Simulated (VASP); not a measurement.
# GaN in VASP: single point with PBE

Aim: the single point of GaN with PBE.

All numbers are computed with VASP 6.6.1; they aren't measurements. Logs are shortened: lines on timing, memory, paths and dates and some standing lists are left out, and cuts for length are marked.

## Step 1: The cell of the first run

The cell holds a slab with vacuum, 2 atoms: a = 3.215 Å, b = 3.215 Å, c = 22.780 Å, α = 90.00°, β = 90.00°, γ = 120.00°.

## Step 2: Single point, PBE

Contents of INCAR:

```
SYSTEM = GaN
PREC = Accurate ; ENCUT = 520
EDIFF = 1E-6 ; ISMEAR = 0
SIGMA = 0.04 ; LREAL = .False.
LASPH = .True. ; NELM = 120
ALGO = Normal ; ISIF = 2
LWAVE = .False. ; LCHARG = .False.
LDIPOL = .True. ; IDIPOL = 3
DIPOL = 0.5 0.5 0.332 ; GGA = PE
NBANDS = 16 ; GGA_COMPAT = .False.
NELMDL = -8
```

Contents of KPOINTS:

```
Automatic mesh
0
Gamma
  12 12 1
  0 0 0
```

Contents of POSCAR:

```
GaN
1.0
    3.2154448851      0.0000000000      0.0000000000
   -1.6077224425      2.7846569550      0.0000000000
    0.0000000000      0.0000000000     22.7800000000
Ga N
1 1
Direct
    0.3333333333      0.6666666667      0.3316305752
    0.6666666667      0.3333333333      0.3315914014
```

Potentials or basis: VASP PAW PBE potentials, release 64 (Ga_d, N).

Run with:

```
> cat potpaw_PBE.64/Ga_d/POTCAR potpaw_PBE.64/N/POTCAR > POTCAR
> mpirun -np 1 vasp_std > vasp.out
```

OUTCAR:

```text
SYSTEM = GaN
   PREC = Accurate
   ENCUT = 520
   EDIFF = 1E-6
   ISMEAR = 0
   LREAL = .False.
   LASPH = .True.
   NELM = 120
   ISIF = 2
   GGA = PE
   NELMDL = -8

 ion  position               nearest neighbor table
   1  0.333  0.667  0.332-   2 1.86   2 1.86   2 1.86
   2  0.667  0.333  0.332-   1 1.86   1 1.86   1 1.86

  LATTYP: Found a hexagonal cell.
 ALAT       =     3.2154448851
 C/A-ratio  =     7.0845562011

  Lattice vectors:

 A1 = (   3.2154448851,   0.0000000000,   0.0000000000)
 A2 = (  -1.6077224425,   2.7846569550,   0.0000000000)
 A3 = (   0.0000000000,   0.0000000000,  22.7800000000)

Analysis of symmetry for initial positions (statically):
=====================================================================
 Subroutine PRICEL returns:
 Original cell was already a primitive cell.

 Routine SETGRP: Setting up the symmetry group for a
 hexagonal supercell.

 Subroutine GETGRP returns: Found  6 space group operations
 (whereof  6 operations were pure point group operations)
 out of a pool of 24 trial point group operations.

The static configuration has the point symmetry C_3v.

Analysis of symmetry for dynamics (positions and initial velocities):
=====================================================================
 Subroutine PRICEL returns:
 Original cell was already a primitive cell.

 Routine SETGRP: Setting up the symmetry group for a
 hexagonal supercell.

 Subroutine GETGRP returns: Found  6 space group operations
 (whereof  6 operations were pure point group operations)
 out of a pool of 24 trial point group operations.

The dynamic configuration has the point symmetry C_3v.

 Subroutine INISYM returns: Found  6 space group operations
 (whereof  6 operations are pure point group operations),
 and found     1 'primitive' translations

----------------------------------------------------------------------------------------

                                     Primitive cell

  volume of cell :     203.9701

  direct lattice vectors                    reciprocal lattice vectors
     3.215444885  0.000000000  0.000000000     0.310998955  0.179555331  0.000000000
    -1.607722443  2.784656955  0.000000000     0.000000000  0.359110661  0.000000000
     0.000000000  0.000000000 22.780000000     0.000000000  0.000000000  0.043898156

  length of vectors
     3.215444885  3.215444885 22.780000000     0.359110661  0.359110661  0.043898156

[... 79 lines left out ...]
   NFREE  =      0    steps in history (QN), initial steepest desc. (CG)
   ISIF   =      2    stress and relaxation
   ISYM   =      2    0-nonsym 1-usesym 2-fastsym
   POTIM  = 0.5000    time-step for ionic-motion
   TEBEG  =    0.0;   TEEND  =   0.0 temperature during run
   PSTRESS=    0.0 pullay stress
   NELECT =      18.0000    total number of electrons
   NUPDOWN=      -1.0000    fix difference up-down
   EMIN   =  10.00;   EMAX   =-10.00  energy-range for DOS
   EFERMI =   0.00;   METHOD = LEGACY
   ISMEAR =     0;   SIGMA  =   0.04  broadening in eV -4-tet -1-fermi 0-gaus
   EFERMI_NEDOS =   21; number of points for ismear=-14 and -15
   IALGO  =     38    algorithm
   IMIX   =      4    mixing-type and parameters
     AMIX     =   0.40;   BMIX     =  1.00
     AMIX_MAG =   1.60;   BMIX_MAG =  1.00
  volume/ion in A,a.u.               =     101.99       688.23
  Fermi-wavevector in a.u.,A,eV,Ry     =   0.728859  1.377344  7.227896  0.531235
  Thomas-Fermi vector in A             =   1.820437
   LORBIT       =      0    0 simple, 1 ext, 2 COOP (PROOUT), +10 PAW based schemes
   GGA     = PE    functional components
   LHFCALC =     F    Hartree Fock is set to
   AEXX    =    0.0000 exact exchange contribution
   IVDW    =     0    specifies the selected vdW correction
   LEPSILON=     F    determine dielectric tensor
   LRPA    =     F    only Hartree local field effects (RPA)
 non-spin polarized calculation
 Gauss-broadening in eV      SIGMA  =   0.04
  energy-cutoff  :      520.00
  volume of cell :      203.97
 maximum number of plane-waves:      5562
 NGX is ok and might be reduce to    24
   NGX = 11   NGY = 11   NGZ = 85

 dipolmoment           0.000000      0.000000      0.000038 electrons x Angstroem

 number of electron      17.9999983 magnetization

 dipolmoment           0.000000      0.000000     -0.000259 electrons x Angstroem

 Free energy of the ion-electron system (eV)
  ---------------------------------------------------
  ext. energy  EPLUGINS =         0.00000000
  ---------------------------------------------------
  free energy    TOTEN  =       -11.45448264 eV

  energy without entropy =      -11.45448264  energy(sigma->0) =      -11.45448264

 E-fermi :  -3.9624     XC(G=0):  -1.9310

 val. band max:       -4.1492056760   @ k =   0.3333   0.3333   0.0000
 cond. band min:      -2.0121246376   @ k =   0.0000   0.0000   0.0000
 fundamental gap:      2.1370810384
 Fermi energy:        -3.9624206797

 k-point     1 :       0.0000    0.0000    0.0000
  band No.  band energies     occupation
      1     -19.4002      2.00000
      2     -17.5166      2.00000
      3     -17.5166      2.00000
      4     -17.2842      2.00000
      5     -17.2842      2.00000
      6     -16.6101      2.00000
[... 338 lines left out ...]
      3     -17.3857      2.00000
      4     -17.3357      2.00000
      5     -17.2203      2.00000
      6     -15.0755      2.00000
[... 8 lines left out ...]
     15       6.9592      0.00000
     16       7.3338      0.00000

------------------------ aborting loop because EDIFF is reached ----------------------------------------

 vacuum level on the upper side and lower side of the slab       (xc-potential included)        -0.014        -0.007

  FORCE on cell =-STRESS in cart. coord.  units (eV):
  Direction    XX          YY          ZZ          XY          YZ          ZX
  --------------------------------------------------------------------------------------
  -------------------------------------------------------------------------------------
  Total       -0.1651455     -0.1651455     -0.0155243     -0.0000000     -0.0000000      0.0000000
  in kB       -1.2972119     -1.2972119     -0.1219425     -0.0000000     -0.0000000      0.0000000
  external PRESSURE =      -0.9054555 kB  Pullay stress =       0.0000000 kB

 VOLUME and BASIS-vectors are now :
 -----------------------------------------------------------------------------
  energy-cutoff  :      520.00
  volume of cell :      203.97
      direct lattice vectors                 reciprocal lattice vectors
     3.215444885  0.000000000  0.000000000     0.310998955  0.179555331  0.000000000
    -1.607722443  2.784656955  0.000000000     0.000000000  0.359110661  0.000000000
     0.000000000  0.000000000 22.780000000     0.000000000  0.000000000  0.043898156

 POSITION                                       TOTAL-FORCE (eV/Angst)
 -----------------------------------------------------------------------------------
     -0.00000      1.85644      7.55454        -0.000000     -0.000000     -0.003458
      1.60772      0.92822      7.55365         0.000000      0.000000      0.003458
 -----------------------------------------------------------------------------------
    total drift:                                0.000006     -0.000004     -0.000732

  FREE ENERGIE OF THE ION-ELECTRON SYSTEM (eV)
  ---------------------------------------------------
  free  energy   TOTEN  =       -11.4544826364 eV

  energy  without entropy=      -11.4544826364  energy(sigma->0) =      -11.45448264

 vacuum level on the upper side and lower side of the slab         1.138         1.145
```

OSZICAR:

```text
N       E                     dE             d eps       ncg     rms          rms(c)
DAV:   1     0.118930072392E+03    0.11893E+03   -0.77910E+03   616   0.923E+02
DAV:   2     0.561874379403E+01   -0.11331E+03   -0.10444E+03   792   0.216E+02
DAV:   3    -0.135365689319E+02   -0.19155E+02   -0.18948E+02   696   0.868E+01
[... 18 lines left out ...]
DAV:  22    -0.114544544465E+02   -0.37053E-04   -0.19659E-05   800   0.365E-02    0.727E-03
DAV:  23    -0.114544698259E+02   -0.15379E-04   -0.98971E-06   840   0.302E-02    0.450E-03
DAV:  24    -0.114544800313E+02   -0.10205E-04   -0.16982E-06   688   0.858E-03    0.462E-03
DAV:  25    -0.114544822459E+02   -0.22146E-05   -0.97983E-08   544   0.231E-03    0.295E-03
DAV:  26    -0.114544826364E+02   -0.39049E-06   -0.17168E-07   576   0.694E-03
   1 F= -.11454483E+02 E0= -.11454483E+02  d E =-.106216E-12
```

It took 62 s on 1 thread of Intel Xeon 6975P-C (Granite Rapids), shared host; peak memory 0.31 GiB.

What came out:

```yaml
Free_energy: -11.4545 eV
Largest_force: 0.003 eV/Å
Band_gap_on_the_k_mesh: 2.14 eV (least direct gap 2.45 eV)
```

Forces in eV/Å, atoms in the order of the input:
```
Ga   0.000  0.000 -0.003
N    0.000  0.000  0.003
```
